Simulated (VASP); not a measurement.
**PtSe2: single point with PBE-based screened hybrid with 30 % exact exchange**

Crystal: PtSe2.

```
Pt Se
1.0
     3.72400    0.00000    0.00000
    -1.86200    3.22508    0.00000
     0.00000    0.00000    5.06200
Pt Se
1 2
Direct
  0.00000 0.00000 0.00000
  0.66667 0.33333 0.75000
  0.33333 0.66667 0.25000
```

- Program: VASP 6.6.1
- Task: single point
- Functional: PBE-based screened hybrid with 30 % exact exchange
- Potentials or basis: VASP PAW PBE potentials, release 64 (Pt, Se)
- Cutoff: 520 eV
- k mesh: 4 × 4 × 3
- Occupations: fermi-dirac, width 0.05 eV
- Spin: no spin polarisation
- Dipole correction: no
- Grid for exact exchange (PRECFOCK): Normal
- Share of exact exchange: 0.3
- Further INCAR settings: ALGO = Normal; EDIFF = 1e-06; NBANDS = 18
- Screening parameter: 0.2 1/Å

```yaml
Pressure: 1.3 GPa
Largest_force: 0.031 eV/Å
Band_gap_on_the_k_mesh: zero (bands 11 and 12 overlap by 0.10 eV)
```

Forces in eV/Å, atoms in the order of the input:
```
Pt   0.000  0.000  0.000
Se   0.000  0.000  0.031
Se   0.000  0.000 -0.031
```

Stress tensor (GPa, compression positive):
```
1.40 0.00 0.00
0.00 1.40 0.00
0.00 0.00 1.19
```

Levels at points of the mesh, in eV from the Fermi level:
```csv
k point,band 7,band 8,band 9,band 10,band 11,band 12,band 13,band 14,band 15,band 16
"(0.00, 0.00, 0.00)",-5.57,-3.89,-1.68,-1.68,0.18,1.56,1.56,3.90,4.87,7.88
"(0.50, 0.00, 0.00)",-5.13,-4.96,-4.64,-4.48,-4.01,0.81,2.67,5.27,6.34,7.63
```

Run time: 7.7 min on 1 thread of Intel(R) Xeon(R) 6975P-C (Granite Rapids), with other jobs on the host, peak memory 0.28 GiB.

Caveat: the k points lie up to 0.49 Å⁻¹ apart; the PAW data sets were made with another functional, which shifts forces and pressure a little; spin-orbit coupling is left out, which moves the levels of the heavy elements.
